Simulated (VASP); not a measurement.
A run of VASP 6.6.1 is set up as follows.

File INCAR:

```
PREC = Accurate
ENCUT = 800
EDIFF = 1E-7
ISMEAR = -1
SIGMA = 0.05
LREAL = False
LASPH = True
NELM = 300
ALGO = All
ISIF = 3
LWAVE = False
LCHARG = False
GGA = B5
ALDAX = 1.0
AGGAX = 1.0
AGGAC = 1.0
ALDAC = 0.0
IVDW = 13
VDW_S6 = 1.0
VDW_S8 = 2.34076671
VDW_A1 = 0.44488865
VDW_A2 = 4.0933009
IBRION = 2
NSW = 60
EDIFFG = -0.01
GGA_COMPAT = False
NELMIN = 4
ISEARCH = 1
KPAR = 4
```

KPOINTS

```
regular mesh
0
Gamma
  11 11 3
```

Contents of POSCAR:

```
Al2O3
1.0
    2.8843249483      0.0000000000      0.0000000000
   -1.4421624742      2.4978986780      0.0000000000
    0.0000000000      0.0000000000      9.3367544600
Al O
2 3
Direct
    0.0000000000      0.0000000000      0.8500076700
    0.0000000000      0.0000000000      0.1499923300
    0.3333333333      0.6666666667      0.7776830800
    0.6666666667      0.3333333333      0.0000000000
    0.3333333333      0.6666666667      0.2223169200
```

Potentials or basis: VASP PAW PBE potentials, release 64 (Al, O).

Launch:

```sh
$ cat potpaw_PBE.64/Al/POTCAR potpaw_PBE.64/O/POTCAR > POTCAR
$ mpirun -np 4 vasp_std > vasp.out
```

(1) What does it give for the relaxed volume?

(2) What does it give for the dispersion energy per atom?

(3) Predict the band gap on the k mesh.

## Answers

(1) 10.12 Å³/atom.

(2) -0.442 eV.

(3) 4.64 eV (least direct gap 4.74 eV).

Caveat: the volume moved by over 15 % at a fixed basis, so the end points are rough; the PAW data sets were made with another functional, which shifts forces and pressure a little.

The BLYP+D4 cell relaxation behind this (5 atoms in its input) took 77 min of wall time on 4 MPI ranks of AMD EPYC 7R43 (Zen 3). The host was shared with other jobs.
